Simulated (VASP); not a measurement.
# SiC (F-43m) in VASP: a series of runs

The runs below take SiC through vibrations by perturbation theory, elastic constants, with PBEsol.

All numbers are computed with VASP 6.6.1; they aren't measurements. Logs are shortened: lines on timing, memory, paths and dates and some standing lists are left out, and cuts for length are marked.

## 1. The cell of the first run

Symmetry: F-43m, No. 216, cubic system. The conventional cell has a = 4.386 Å, b = 4.386 Å, c = 4.386 Å, α = 90.00°, β = 90.00°, γ = 90.00°. Si (site symmetry -43m) has 4 C at 1.90 Å within 2.5 Å. Within 2.5 Å of C (site symmetry -43m) lie 4 Si at 1.90 Å.

## 2. Vibrations by perturbation theory, PBEsol (phonons at volume x 1.02)

Contents of INCAR:

```
SYSTEM = SiC
PREC = Accurate
ENCUT = 520
EDIFF = 1E-8
ISMEAR = 0
SIGMA = 0.01
LREAL = .FALSE.
LASPH = .TRUE.
NELM = 100
ALGO = Normal
ISIF = 2
LWAVE = .FALSE.
LCHARG = .TRUE.
GGA = PS
NBANDS = 11
IBRION = 8
NSW = 1
LEPSILON = .TRUE.
```

Contents of KPOINTS:

```
regular mesh
0
G
  12 12 12
  0 0 0
```

Contents of POSCAR:

```
SiC
1.0
    0.0000000000      2.1928340023      2.1928340023
    2.1928340023      0.0000000000      2.1928340023
    2.1928340023      2.1928340023      0.0000000000
Si C
1 1
Direct
    0.0000000000      0.0000000000      0.0000000000
    0.7500000000      0.7500000000      0.7500000000
```

Potentials or basis: VASP PAW PBE potentials, release 64 (Si, C).

Command:

```console
> cat potpaw_PBE.64/Si/POTCAR potpaw_PBE.64/C/POTCAR > POTCAR
> mpirun -np 1 vasp_std > vasp.out
```

OUTCAR:

```text
SYSTEM = SiC
   PREC = Accurate
   ENCUT = 520
   EDIFF = 1E-8
   ISMEAR = 0
   LREAL = .FALSE.
   LASPH = .TRUE.
   NELM = 100
   ISIF = 2
   GGA = PS
   IBRION = 8
   NSW = 1
   LEPSILON = .TRUE.

 ion  position               nearest neighbor table
   1  0.000  0.000  0.000-   2 1.90   2 1.90   2 1.90   2 1.90
   2  0.750  0.750  0.750-   1 1.90   1 1.90   1 1.90   1 1.90

  LATTYP: Found a face centered cubic cell.
 ALAT       =     4.3856680046

  Lattice vectors:

 A1 = (   0.0000000000,   2.1928340023,   2.1928340023)
 A2 = (   2.1928340023,   0.0000000000,   2.1928340023)
 A3 = (   2.1928340023,   2.1928340023,   0.0000000000)

Analysis of symmetry for initial positions (statically):
=====================================================================
 Subroutine PRICEL returns:
 Original cell was already a primitive cell.

 Routine SETGRP: Setting up the symmetry group for a
 face centered cubic supercell.

 Subroutine GETGRP returns: Found 24 space group operations
 (whereof 24 operations were pure point group operations)
 out of a pool of 48 trial point group operations.

The static configuration has the point symmetry T_d .

Analysis of symmetry for dynamics (positions and initial velocities):
=====================================================================
 Subroutine PRICEL returns:
 Original cell was already a primitive cell.

 Routine SETGRP: Setting up the symmetry group for a
 face centered cubic supercell.

 Subroutine GETGRP returns: Found 24 space group operations
 (whereof 24 operations were pure point group operations)
 out of a pool of 48 trial point group operations.

The dynamic configuration has the point symmetry T_d .

 Subroutine INISYM returns: Found 24 space group operations
 (whereof 24 operations are pure point group operations),
 and found     1 'primitive' translations

----------------------------------------------------------------------------------------

                                     Primitive cell

  volume of cell :      21.0886

  direct lattice vectors                    reciprocal lattice vectors
     0.000000000  2.192834002  2.192834002    -0.228015435  0.228015435  0.228015435
     2.192834002  0.000000000  2.192834002     0.228015435 -0.228015435  0.228015435
     2.192834002  2.192834002  0.000000000     0.228015435  0.228015435 -0.228015435

  length of vectors
     3.101135586  3.101135586  3.101135586     0.394934319  0.394934319  0.394934319

  position of ions in fractional coordinates (direct lattice)
     0.000000000  0.000000000  0.000000000
     0.750000000  0.750000000  0.750000000

  ion indices of the primitive-cell ions
   primitive index   ion index
                 1           1
                 2           2

----------------------------------------------------------------------------------------

 KPOINTS: regular mesh

Automatic generation of k-mesh.
 Grid dimensions read from file:
 generate k-points for:   12   12   12

 Generating k-lattice:

  Cartesian coordinates                     Fractional coordinates (reciprocal lattice)
[... 485 lines left out ...]
  ---------------------------------------------------
  ---------------------------------------------------
  free energy    TOTEN  =        -0.38122586 eV

  energy without entropy =       -0.38122586

------------------------ aborting loop because EDIFF is reached ----------------------------------------

--------------------------------------- Ionic step        2  -------------------------------------------

------------------------ aborting loop because EDIFF is reached ----------------------------------------

--------------------------------------- Ionic step        3  -------------------------------------------

------------------------ aborting loop because EDIFF is reached ----------------------------------------

 PIEZOELECTRIC TENSOR FIELD DIRECTION 3  (e Angst)
 -----------------------------------------------------------------------------
    -0.00070  1.29445  0.00000           ( -0.00000  0.05318  0.00000)
     1.29445 -0.00070  0.00000           (  0.05318 -0.00000  0.00000)
     0.00000  0.00000  0.00087           (  0.00000  0.00000 -0.00000)

 PIEZOELECTRIC TENSOR FIELD DIRECTION 3  (C/m^2)
 -----------------------------------------------------------------------------
    -0.00053  0.98344  0.00000
     0.98344 -0.00053  0.00000
     0.00000  0.00000  0.00066

--------------------------------------- Ionic step        4  -------------------------------------------

------------------------ aborting loop because EDIFF is reached ----------------------------------------

[... ionic steps 5 to 6 ...]

--------------------------------------- Ionic step        7  -------------------------------------------

 Free energy of the ion-electron system (eV)
  ---------------------------------------------------
  ---------------------------------------------------
  free energy    TOTEN  =        -0.12374500 eV

  energy without entropy =       -0.12374500

------------------------ aborting loop because EDIFF is reached ----------------------------------------

 INTERNAL STRAIN TENSOR  FOR ION    2  DIRECTION 1   (eV/Angst):
 -----------------------------------------------------------------------------
    -0.00257  0.00000  0.00000
     0.00000  0.00082  7.50971
     0.00000  7.50971  0.00082

 MACROSCOPIC STATIC DIELECTRIC TENSOR (including local field effects in DFT)
 ------------------------------------------------------
           7.130825    -0.000000    -0.000000
           0.000000     7.130825    -0.000000
          -0.000000     0.000000     7.130825
 ------------------------------------------------------

 PIEZOELECTRIC TENSOR (including local field effects)  for field in x, y, z        (e  Angst)
          XX          YY          ZZ          XY          YZ          ZX
  --------------------------------------------------------------------------------
  x     0.00000     0.00000     0.00000     0.00000     1.29263     0.00000
  y    -0.00000     0.00000    -0.00000     0.00000     0.00000     1.29263
  z     0.00000    -0.00000    -0.00000     1.29263     0.00000     0.00000

 PIEZOELECTRIC TENSOR (including local field effects)  for field in x, y, z        (C/m^2)
          XX          YY          ZZ          XY          YZ          ZX
  --------------------------------------------------------------------------------
  x     0.00000     0.00000     0.00000     0.00000     0.98206     0.00000
  y    -0.00000     0.00000    -0.00000     0.00000     0.00000     0.98206
  z     0.00000    -0.00000    -0.00000     0.98206     0.00000     0.00000

 BORN EFFECTIVE CHARGES (including local field effects) (in |e|, cummulative output)
 ---------------------------------------------------------------------------------
 ion    1
    1     2.68906     0.00000     0.00000
    2     0.00000     2.68906     0.00000
    3    -0.00000    -0.00000     2.68906
 ion    2
    1    -2.68906     0.00000     0.00000
    2     0.00000    -2.68906     0.00000
    3     0.00000     0.00000    -2.68906

 INTERNAL STRAIN TENSOR FOR ION    2 for displacements in x,y,z  (eV/Angst):
          X           Y           Z          XY          YZ          ZX
  --------------------------------------------------------------------------------
  x     0.00000    -0.00000    -0.00000     0.00000     7.50971     0.00000
  y     0.00000    -0.00000     0.00000     0.00000     0.00000     7.50971
  z    -0.00000     0.00000     0.00000     7.50971     0.00000     0.00000

 SECOND DERIVATIVES (NOT SYMMETRIZED)
 ------------------------------------
               1X          1Y          1Z          2X          2Y          2Z
  1X   -18.364831    0.000000    0.000000   18.364831    0.000000    0.000000
  1Y     0.000000  -18.364831    0.000000    0.000000   18.364831    0.000000
  1Z     0.000000    0.000000  -18.364831    0.000000    0.000000   18.364831
  2X    18.368069    0.000000    0.000000  -18.368069    0.000000    0.000000
  2Y     0.000000   18.368069    0.000000    0.000000  -18.368069    0.000000
  2Z     0.000000    0.000000   18.368069    0.000000    0.000000  -18.368069

 Eigenvectors and eigenvalues of the dynamical matrix
 ----------------------------------------------------

   1 f  =   23.099083 THz   145.135818 2PiTHz  770.502467 cm-1    95.530088 meV
             X         Y         Z           dx          dy          dz
      0.000000  0.000000  0.000000     0.000000    0.547283    0.000000
      3.289251  3.289251  3.289251     0.000000   -0.836947    0.000000
[... 21 lines left out ...]
   6 f/i=    0.000933 THz     0.005860 2PiTHz    0.031111 cm-1     0.003857 meV
             X         Y         Z           dx          dy          dz
      0.000000  0.000000  0.000000     0.000000    0.000000    0.836947
      3.289251  3.289251  3.289251     0.000000    0.000000    0.547283

--------------------------------------------------------------------------------------------------------

 MACROSCOPIC STATIC DIELECTRIC TENSOR IONIC CONTRIBUTION
 ------------------------------------------------------
           3.378260     0.000000    -0.000000
           0.000000     3.378260    -0.000000
          -0.000000    -0.000000     3.378260
 ------------------------------------------------------

 ELASTIC MODULI CONTR FROM IONIC RELAXATION (kBar)
 Direction    XX          YY          ZZ          XY          YZ          ZX
 --------------------------------------------------------------------------------
 XX          -0.0000     -0.0000     -0.0000      0.0000      0.0000     -0.0000
 YY          -0.0000     -0.0000      0.0000     -0.0000      0.0000      0.0000
 ZZ          -0.0000      0.0000     -0.0000      0.0000      0.0000     -0.0000
 XY           0.0000     -0.0000      0.0000   -213.1619      0.0000      0.0000
 YZ           0.0000      0.0000      0.0000      0.0000   -213.1619      0.0000
 ZX          -0.0000      0.0000     -0.0000      0.0000      0.0000   -213.1619
 --------------------------------------------------------------------------------

 PIEZOELECTRIC TENSOR IONIC CONTR  for field in x, y, z        (C/m^2)
          XX          YY          ZZ          XY          YZ          ZX
  --------------------------------------------------------------------------------
  x     0.00000     0.00000     0.00000     0.00000    -0.79850     0.00000
  y    -0.00000     0.00000    -0.00000     0.00000     0.00000    -0.79850
  z     0.00000    -0.00000     0.00000    -0.79850     0.00000     0.00000
```

It took 4.7 min on 1 thread of Intel Xeon 6975P-C, shared host; peak memory 0.27 GiB.

What came out:

* Electronic dielectric tensor (diagonal): 7.13
* Born charges (mean of the diagonal): Si +2.69; C -2.69 e
* Highest phonon frequency at Γ, LO-TO splitting left out: 771 cm⁻¹

Phonon frequencies in cm⁻¹ (negative: imaginary):
```tsv
q point	frequencies
(0.000, 0.000, 0.000)	0 0 0 771 771 771
```

Electronic dielectric tensor:
```
7.13 0.00 0.00
0.00 7.13 0.00
0.00 0.00 7.13
```

Born effective charge tensors (e):
atom 1, Si
```
2.69 0.00 0.00
0.00 2.69 0.00
0.00 0.00 2.69
```
atom 2, C
```
-2.69  0.00  0.00
 0.00 -2.69  0.00
 0.00  0.00 -2.69
```

Caveat: the cell differs from its parent crystal (phonons at volume x 1.02); the cell wasn't relaxed at this level first, which shifts response properties; the PAW data sets were made with another functional, which shifts forces and pressure a little.

## 3. Elastic constants, PBEsol

This run uses another cell than the first one, of 9.50 Å³/atom, 0.901 times its volume.

Contents of INCAR:

```
  ALGO = Normal
  EDIFF = 1E-8
  ENCUT = 600
  GGA = PS
  IBRION = 6
  ISIF = 3
  ISMEAR = 0
  LASPH = T
  LCHARG = T
  LREAL = F
  LWAVE = F
  NELM = 80
  NFREE = 2
  NSW = 1
  POTIM = 0.015
  PREC = Accurate
  SIGMA = 0.01
```

Contents of KPOINTS:

```
k-points
0
Gamma
  12 12 12
```

Contents of POSCAR:

```
SiC
1.0
    0.0000000000      2.1179943384      2.1179943384
    2.1179943384      0.0000000000      2.1179943384
    2.1179943384      2.1179943384      0.0000000000
Si C
1 1
Direct
    0.0000000000      0.0000000000      0.0000000000
    0.7500000000      0.7500000000      0.7500000000
```

Potentials or basis: VASP PAW PBE potentials, release 64 (Si, C).

Command:

```console
> cat potpaw_PBE.64/Si/POTCAR potpaw_PBE.64/C/POTCAR > POTCAR
> mpirun -np 1 vasp_std > vasp.out
```

It took 6.8 min on 1 thread of Intel Xeon 6975P-C, shared host; peak memory 0.31 GiB.

The run converged. Its results:

- Elastic constants C11, C12, C44: 470, 219, 276 GPa
- Voigt bulk modulus: 303 GPa
- Highest phonon frequency at Γ, LO-TO splitting left out: 866 cm⁻¹

Phonon frequencies in cm⁻¹ (negative: imaginary):
```
              q point        frequencies
(0.000, 0.000, 0.000)  0 0 0 866 866 866
```

Elastic tensor in Voigt notation (GPa, in the Cartesian axes of the cell as first typed):
```
470 219 219   0   0   0
219 470 219   0   0   0
219 219 470   0   0   0
  0   0   0 276   0   0
  0   0   0   0 276   0
  0   0   0   0   0 276
```

Clamped-ion elastic tensor (GPa):
```
470 219 219   0   0   0
219 470 219   0   0   0
219 219 470   0   0   0
  0   0   0 343   0   0
  0   0   0   0 343   0
  0   0   0   0   0 343
```

Pressure term: the cell is under a pressure of 22.3 GPa, the mean of the first three numbers on the first "in kB" line of OUTCAR. By convention, VASP's IBRION = 6 tables give the curvature of the energy in logarithmic strain, while the moduli and stability follow from the slopes of stress against strain. In a stressed cell the two differ by the pressure in the nine constants of the upper-left block (C11, C12, …, C33). So 22.3 GPa was added to those nine, and the others, such as C44, are unchanged. That makes C11 470 GPa in place of 448, and the Voigt bulk modulus 303 GPa in place of 280.

Caveat: the cell is under stress, which shifts elastic constants; the PAW data sets were made with another functional, which shifts forces and pressure a little.
